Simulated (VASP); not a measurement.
# MnO (rock salt type) (Fm-3m) in VASP: settings compared

Aim: see how the results for MnO (rock salt type) move with the level of theory and the settings. Levels: r2SCAN, PBE. Tasks: single point.

Everything below comes from runs of VASP 6.6.1. Logs are shortened: lines on timing, memory, paths and dates and some standing lists are left out, and cuts for length are marked.

## 1. The cell of the first run

The structure is cubic, space group Fm-3m (No. 225). The conventional cell has a = 4.077 Å, b = 4.077 Å, c = 4.077 Å, α = 90.00°, β = 90.00°, γ = 90.00°. Mn (site symmetry m-3m) has 6 O at 2.04 Å within 2.7 Å. O (site symmetry m-3m) has 6 Mn at 2.04 Å within 2.7 Å.

## 2. Single point, r2SCAN

File POSCAR:

```
MnO
1.0
    0.0000000000      2.0386942538      2.0386942538
    2.0386942538      0.0000000000      2.0386942538
    2.0386942538      2.0386942538      0.0000000000
Mn O
1 1
Direct
    0.0000000000      0.0000000000      0.0000000000
    0.5000000000      0.5000000000      0.5000000000
```

File INCAR.step1:

```
  PREC = Accurate
  ENCUT = 520
  ISMEAR = -1
  SIGMA = 0.1
  LREAL = F
  LASPH = T
  NELM = 100
  NBANDS = 16
  GGA = PE
  ALGO = Normal
  EDIFF = 1E-4
  LWAVE = T
  LCHARG = F
```

File INCAR.step2:

```
  PREC = Accurate
  ENCUT = 520
  EDIFF = 1E-7
  ISMEAR = -1
  SIGMA = 0.1
  LREAL = F
  LASPH = T
  NELM = 100
  ALGO = Normal
  ISIF = 2
  LWAVE = F
  LCHARG = T
  METAGGA = R2SCAN
  LMIXTAU = T
  LELF = T
  LVHAR = T
  NBANDS = 16
  ISTART = 1
```

File KPOINTS:

```
regular mesh
0
Gamma
  14 14 14
```

Potentials or basis: VASP PAW PBE potentials, release 64 (Mn_pv, O).

Run with:

```
cat potpaw_PBE.64/Mn_pv/POTCAR potpaw_PBE.64/O/POTCAR > POTCAR
cp INCAR.step1 INCAR
mpirun -np 1 vasp_std > vasp.out
cp INCAR.step2 INCAR
mpirun -np 1 vasp_std > vasp.out
```

OUTCAR:

```text
PREC = Accurate
   ENCUT = 520
   EDIFF = 1E-7
   ISMEAR = -1
   LREAL = F
   LASPH = T
   NELM = 100
   ISIF = 2
   METAGGA = R2SCAN
   ISTART = 1

 ion  position               nearest neighbor table
   1  0.000  0.000  0.000-   2 2.04   2 2.04   2 2.04   2 2.04   2 2.04   2 2.04
   2  0.500  0.500  0.500-   1 2.04   1 2.04   1 2.04   1 2.04   1 2.04   1 2.04

  LATTYP: Found a face centered cubic cell.
 ALAT       =     4.0773885076

  Lattice vectors:

 A1 = (   0.0000000000,   2.0386942538,   2.0386942538)
 A2 = (   2.0386942538,   0.0000000000,   2.0386942538)
 A3 = (   2.0386942538,   2.0386942538,   0.0000000000)

Analysis of symmetry for initial positions (statically):
=====================================================================
 Subroutine PRICEL returns:
 Original cell was already a primitive cell.

 Routine SETGRP: Setting up the symmetry group for a
 face centered cubic supercell.

 Subroutine GETGRP returns: Found 48 space group operations
 (whereof 48 operations were pure point group operations)
 out of a pool of 48 trial point group operations.

The static configuration has the point symmetry O_h .

Analysis of symmetry for dynamics (positions and initial velocities):
=====================================================================
 Subroutine PRICEL returns:
 Original cell was already a primitive cell.

 Routine SETGRP: Setting up the symmetry group for a
 face centered cubic supercell.

 Subroutine GETGRP returns: Found 48 space group operations
 (whereof 48 operations were pure point group operations)
 out of a pool of 48 trial point group operations.

The dynamic configuration has the point symmetry O_h .

 Subroutine INISYM returns: Found 48 space group operations
 (whereof 48 operations are pure point group operations),
 and found     1 'primitive' translations

----------------------------------------------------------------------------------------

                                     Primitive cell

  volume of cell :      16.9467

  direct lattice vectors                    reciprocal lattice vectors
     0.000000000  2.038694254  2.038694254    -0.245255020  0.245255020  0.245255020
     2.038694254  0.000000000  2.038694254     0.245255020 -0.245255020  0.245255020
     2.038694254  2.038694254  0.000000000     0.245255020  0.245255020 -0.245255020

  length of vectors
     2.883149063  2.883149063  2.883149063     0.424794155  0.424794155  0.424794155

  position of ions in fractional coordinates (direct lattice)
     0.000000000  0.000000000  0.000000000
     0.500000000  0.500000000  0.500000000

  ion indices of the primitive-cell ions
   primitive index   ion index
                 1           1
                 2           2

----------------------------------------------------------------------------------------

 KPOINTS: regular mesh

Automatic generation of k-mesh.
 Grid dimensions read from file:
 generate k-points for:   14   14   14

 Generating k-lattice:

  Cartesian coordinates                     Fractional coordinates (reciprocal lattice)
    -0.017518216  0.017518216  0.017518216     0.071428571  0.000000000  0.000000000
     0.017518216 -0.017518216  0.017518216     0.000000000  0.071428571  0.000000000
     0.017518216  0.017518216 -0.017518216     0.000000000  0.000000000  0.071428571

  Length of vectors
     0.030342440  0.030342440  0.030342440

  Shift w.r.t. Gamma in fractional coordinates (k-lattice)
     0.000000000  0.000000000  0.000000000

 Subroutine IBZKPT returns following result:
 ===========================================

 Found    104 irreducible k-points:

 Following reciprocal coordinates:
            Coordinates               Weight
  0.000000  0.000000  0.000000      1.000000
  0.071429  0.000000  0.000000      8.000000
  0.142857  0.000000  0.000000      8.000000
  0.214286  0.000000  0.000000      8.000000
  0.285714  0.000000  0.000000      8.000000
  0.357143  0.000000  0.000000      8.000000
[... 16 lines left out ...]
  0.214286  0.142857  0.000000     24.000000
  0.285714  0.142857  0.000000     24.000000
 [... further k-points ...]
   k-points           NKPTS =    104   k-points in BZ     NKDIM =    104   number of bands    NBANDS=     16
   number of dos      NEDOS =    301   number of ions     NIONS =      2
   total plane-waves  NPLWV =  13824
   dimension x,y,z NGX =    24 NGY =   24 NGZ =   24
   dimension x,y,z NGXF=    48 NGYF=   48 NGZF=   48
   ions per type =               1   1
   NGX,Y,Z   is equivalent  to a cutoff of  13.84, 13.84, 13.84 a.u.
   NGXF,Y,Z  is equivalent  to a cutoff of  27.68, 27.68, 27.68 a.u.
 SYSTEM =  unknown system
   PREC   = accura    normal or accurate (medium, high low for compatibility)
   ISTART =      1    job   : 0-new  1-cont  2-samecut
   ICHARG =      0    charge: 1-file 2-atom 10-const
   ISPIN  =      1    spin polarized calculation?
   LNONCOLLINEAR =      F non collinear calculations
   LSORBIT =      F    spin-orbit coupling
   LASPH  =      T    aspherical Exc in radial PAW
   ENCUT  =  520.0 eV  38.22 Ry    6.18 a.u.   5.36  5.36  5.36*2*pi/ulx,y,z
   NELM   =    100;   NELMIN=  2; NELMDL=  0     # of ELM steps
   EDIFF  = 0.1E-06   stopping-criterion for ELM
   LREAL  =      F    real-space projection
   EDIFFG = 0.1E-05   stopping-criterion for IOM
   NSW    =      0    number of steps for IOM
   IBRION =     -1    ionic relax: 0-MD 1-quasi-New 2-CG
   NFREE  =      0    steps in history (QN), initial steepest desc. (CG)
   ISIF   =      2    stress and relaxation
   ISYM   =      2    0-nonsym 1-usesym 2-fastsym
   POTIM  = 0.5000    time-step for ionic-motion
   TEBEG  =    0.0;   TEEND  =   0.0 temperature during run
   PSTRESS=    0.0 pullay stress
   NELECT =      19.0000    total number of electrons
   NUPDOWN=      -1.0000    fix difference up-down
   EMIN   =  10.00;   EMAX   =-10.00  energy-range for DOS
   EFERMI =   0.00;   METHOD = LEGACY
   ISMEAR =    -1;   SIGMA  =   0.10  broadening in eV -4-tet -1-fermi 0-gaus
   EFERMI_NEDOS =   21; number of points for ismear=-14 and -15
   IALGO  =     38    algorithm
   IMIX   =      4    mixing-type and parameters
     AMIX     =   0.40;   BMIX     =  1.00
     AMIX_MAG =   1.60;   BMIX_MAG =  1.00
  volume/ion in A,a.u.               =       8.47        57.18
  Fermi-wavevector in a.u.,A,eV,Ry     =   1.700711  3.213878 39.353749  2.892419
  Thomas-Fermi vector in A             =   2.780796
   LORBIT       =      0    0 simple, 1 ext, 2 COOP (PROOUT), +10 PAW based schemes
   METAGGA = R2SCAN    functional components
   LHFCALC =     F    Hartree Fock is set to
   AEXX    =    0.0000 exact exchange contribution
   IVDW    =     0    specifies the selected vdW correction
   LEPSILON=     F    determine dielectric tensor
   LRPA    =     F    only Hartree local field effects (RPA)
 non-spin polarized calculation
  energy-cutoff  :      520.00
  volume of cell :       16.95
 maximum number of plane-waves:       471
 NGX is ok and might be reduce to    24
   NGX = 11   NGY = 11   NGZ = 11

 number of electron      18.9999995 magnetization

 Free energy of the ion-electron system (eV)
  ---------------------------------------------------
  ext. energy  EPLUGINS =         0.00000000
  ---------------------------------------------------
  free energy    TOTEN  =       -21.94807293 eV

  energy without entropy =      -21.80151815  energy(sigma->0) =      -21.87479554

 E-fermi :  10.4183     XC(G=0): -14.3473

 val. band max:       10.4174553708   @ k =   0.5000   0.0000   0.0000
 cond. band min:      10.4193054559   @ k =  -0.3571   0.3571   0.0000
 fundamental gap:      0.0018500851
 Fermi energy:        10.4183356942

 k-point     1 :       0.0000    0.0000    0.0000
  band No.  band energies     occupation
      1     -39.3512      2.00000
      2     -39.3511      2.00000
      3     -39.3495      2.00000
      4     -13.0668      2.00000
      5       5.4529      2.00000
      6       5.4529      2.00000
[... 8 lines left out ...]
     15      31.0385      0.00000
     16      31.0385      0.00000

 k-point     2 :       0.0714    0.0000    0.0000
  band No.  band energies     occupation
      1     -39.3612      2.00000
      2     -39.3522      2.00000
      3     -39.3511      2.00000
      4     -12.9997      2.00000
      5       5.0546      2.00000
      6       5.2593      2.00000
[... 8 lines left out ...]
     15      30.9191      0.00000
     16      30.9192      0.00000

 k-point     3 :       0.1429    0.0000    0.0000
  band No.  band energies     occupation
      1     -39.3906      2.00000
      2     -39.3552      2.00000
      3     -39.3542      2.00000
      4     -12.8079      2.00000
      5       4.1186      2.00000
      6       4.7985      2.00000
[... 8 lines left out ...]
     15      30.4335      0.00000
     16      30.4336      0.00000

 k-point     4 :       0.2143    0.0000    0.0000
  band No.  band energies     occupation
      1     -39.4328      2.00000
      2     -39.3596      2.00000
      3     -39.3586      2.00000
      4     -12.5186      2.00000
      5       3.0066      2.00000
      6       4.2613      2.00000
[... 8 lines left out ...]
     15      29.4547      0.00000
     16      29.4549      0.00000
[... 324 lines left out ...]
 k-point    22 :       0.1429    0.1429    0.0000
  band No.  band energies     occupation
      1     -39.3865      2.00000
      2     -39.3646      2.00000
      3     -39.3644      2.00000
      4     -12.7410      2.00000
      5       3.5824      2.00000
      6       4.9545      2.00000
[... 8 lines left out ...]
     15      29.6996      0.00000
     16      29.6996      0.00000

 k-point    23 :       0.2143    0.1429    0.0000
  band No.  band energies     occupation
      1     -39.4137      2.00000
      2     -39.3709      2.00000
      3     -39.3684      2.00000
      4     -12.5482      2.00000
      5       2.9349      2.00000
      6       4.5884      2.00000
[... 8 lines left out ...]
     15      28.8184      0.00000
     16      29.1917      0.00000

 k-point    24 :       0.2857    0.1429    0.0000
  band No.  band energies     occupation
      1     -39.4518      2.00000
      2     -39.3769      2.00000
      3     -39.3729      2.00000
      4     -12.2844      2.00000
      5       2.2583      2.00000
      6       4.0096      2.00000
[... 8 lines left out ...]
     15      27.4295      0.00000
     16      28.5287      0.00000

 [... further k-points ...]

------------------------ aborting loop because EDIFF is reached ----------------------------------------

  FORCE on cell =-STRESS in cart. coord.  units (eV):
  Direction    XX          YY          ZZ          XY          YZ          ZX
  --------------------------------------------------------------------------------------
  -------------------------------------------------------------------------------------
  Total        0.5222610      0.5222610      0.5222610      0.0000000     -0.0000000     -0.0000000
  in kB       49.3755400     49.3755400     49.3755400      0.0000000     -0.0000000     -0.0000000
  external PRESSURE =      49.3755400 kB  Pullay stress =       0.0000000 kB

 VOLUME and BASIS-vectors are now :
 -----------------------------------------------------------------------------
  energy-cutoff  :      520.00
  volume of cell :       16.95
      direct lattice vectors                 reciprocal lattice vectors
     0.000000000  2.038694254  2.038694254    -0.245255020  0.245255020  0.245255020
     2.038694254  0.000000000  2.038694254     0.245255020 -0.245255020  0.245255020
     2.038694254  2.038694254  0.000000000     0.245255020  0.245255020 -0.245255020

 POSITION                                       TOTAL-FORCE (eV/Angst)
 -----------------------------------------------------------------------------------
      0.00000      0.00000      0.00000         0.000000      0.000000      0.000000
      2.03869      2.03869      2.03869        -0.000000     -0.000000     -0.000000
 -----------------------------------------------------------------------------------
    total drift:                                0.000000     -0.000000     -0.000000

  FREE ENERGIE OF THE ION-ELECTRON SYSTEM (eV)
  ---------------------------------------------------
  free  energy   TOTEN  =       -21.9480729262 eV

  energy  without entropy=      -21.8015181491  energy(sigma->0) =      -21.87479554
```

Run time: 2.3 min. Hardware: 1 thread of Intel Xeon 8259CL, shared host; peak memory 0.16 GiB.

What came out:

* Free energy: -21.9481 eV
* Pressure: 4.9 GPa
* Band gap on the k mesh: zero (an odd number of electrons rules out a gap without spin polarisation)

Caveat: the cell stands under pressure; the PAW data sets were made with another functional, which shifts forces and pressure a little; an odd number of electrons without spin polarisation forces a metal; a magnetic or distorted state may lie lower; the run has no spin polarisation; semilocal functionals often make such compounds metallic where correlation or magnetic order opens a gap, which also shifts bond lengths.

## 3. Single point, r2SCAN

This run uses another cell than the first one, of 8.73 Å³/atom.

File POSCAR:

```
MnO
1.0
    0.0000000000      2.0592885189      2.0592885189
    2.0592885189      0.0000000000      2.0592885189
    2.0592885189      2.0592885189      0.0000000000
Mn O
1 1
Direct
    0.0000000000      0.0000000000      0.0000000000
    0.5000000000      0.5000000000      0.5000000000
```

File INCAR.step1:

```
SYSTEM = MnO
  PREC = Accurate
  ENCUT = 520
  ISMEAR = -1
  SIGMA = 0.1
  LREAL = .False.
  LASPH = .True.
  NELM = 100
  NBANDS = 16
  GGA = PE
  ALGO = Normal
  EDIFF = 1E-4
  LWAVE = .True.
  LCHARG = .False.
```

File INCAR.step2:

```
SYSTEM = MnO
  PREC = Accurate
  ENCUT = 520
  EDIFF = 1E-7
  ISMEAR = -1
  SIGMA = 0.1
  LREAL = .False.
  LASPH = .True.
  NELM = 100
  ALGO = Normal
  ISIF = 2
  LWAVE = .False.
  LCHARG = .False.
  METAGGA = R2SCAN
  LMIXTAU = .True.
  NBANDS = 16
  ISTART = 1
```

File KPOINTS:

```
Automatic mesh
0
Gamma
  14 14 14
  0 0 0
```

Potentials or basis: VASP PAW PBE potentials, release 64 (Mn_pv, O).

Run with:

```
cat potpaw_PBE.64/Mn_pv/POTCAR potpaw_PBE.64/O/POTCAR > POTCAR
cp INCAR.step1 INCAR
mpirun -np 1 vasp_std > vasp.out
cp INCAR.step2 INCAR
mpirun -np 1 vasp_std > vasp.out
```

Wall time 2.4 min (1 thread of Intel Xeon 8259CL, shared host); peak memory 0.16 GiB.

Results (log left out):

```
Free energy            : -21.9521 eV
Pressure               : -2.6 GPa
Band gap on the k mesh : zero (an odd number of electrons rules out a gap without spin polarisation)
```

Levels at points of the mesh, in eV from the Fermi level:
```
           k point  band 6  band 7  band 8  band 9  band 10  band 11  band 12  band 13  band 14  band 15
(0.00, 0.00, 0.00)   -4.81   -4.81   -1.78   -1.78    -1.78    -0.17    -0.16     2.28    16.46    20.31
(0.50, 0.00, 0.00)   -7.10   -7.10   -0.30   -0.30    -0.01     3.16     3.16     5.68    11.72    15.45
(0.50, 0.50, 0.00)   -5.98   -5.98   -3.45    0.14     0.14     0.57     1.32     8.91    10.86    13.79
```

Caveat: the PAW data sets were made with another functional, which shifts forces and pressure a little; an odd number of electrons without spin polarisation forces a metal; a magnetic or distorted state may lie lower; the run has no spin polarisation; semilocal functionals often make such compounds metallic where correlation or magnetic order opens a gap, which also shifts bond lengths.

(Part 1 of 2 ends here.)
